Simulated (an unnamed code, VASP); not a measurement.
# WS3: VASP beside the unnamed code

```
CELL_PARAMETERS angstrom
4.91452 0.00000 0.00000
0.00000 4.91452 0.00000
0.00000 0.00000 4.91452
ATOMIC_POSITIONS crystal
W 0.00000 0.00000 0.00000
W 0.50000 0.50000 0.50000
S 0.25000 0.00000 0.50000
S 0.50000 0.75000 0.00000
S 0.75000 0.00000 0.50000
S 0.50000 0.25000 0.00000
S 0.00000 0.50000 0.75000
S 0.00000 0.50000 0.25000
```

Change from the starting cell: species swapped into the Ta3Sb type (Pm-3n, No. 223).

Alike in both runs: functional PBE; k mesh 2 × 2 × 2; occupations gaussian, width 0.15 eV; no spin polarisation.

The unnamed code relaxed the structure, and its values are those at the end. VASP's run is a single point on that final structure, the one shown.

```csv
,VASP,unnamed code
version,VASP 6.6.1,unnamed code
potentials or method,"VASP PAW PBE potentials, release 64 (W_sv, S), cutoff 500 eV","scalar-relativistic, plane waves, PAW"
valence electrons in the cell,64,64
```

VASP gave:

- gap on the k mesh at the Fermi level (eV): none
- pressure (GPa): -0.4

Task: What did the unnamed code give for the same quantities?

Result: gap on the k mesh at the Fermi level (eV): none; pressure (GPa): -0.3.

A gap of «none» marks a metal or a gap that the smearing closes. With one functional, cell and mesh, what is left measures potentials, basis and numerics.

The k mesh is coarse, so the values compare programs but aren't converged. Spin-orbit coupling is off throughout.

Cost of the runs:

|  | VASP | unnamed code |
| --- | --- | --- |
| wall time | not given | 8.6 s |
| run on | 1 core | 1 thread |
| processor | Intel Xeon 8259CL | Arm Neoverse V1 |
| launch command | `mpirun -np 1 vasp_std > vasp.out` | `dft run input.yaml --threads 1 --pin off --max-ram 2560MiB --backend cpu --events-out ev --progress --plain --runs-dir out` |

Each run was timed once on a shared host, so it is rough. The unnamed code's time covers its whole relaxation, of 5 steps. The unnamed code was a development build.
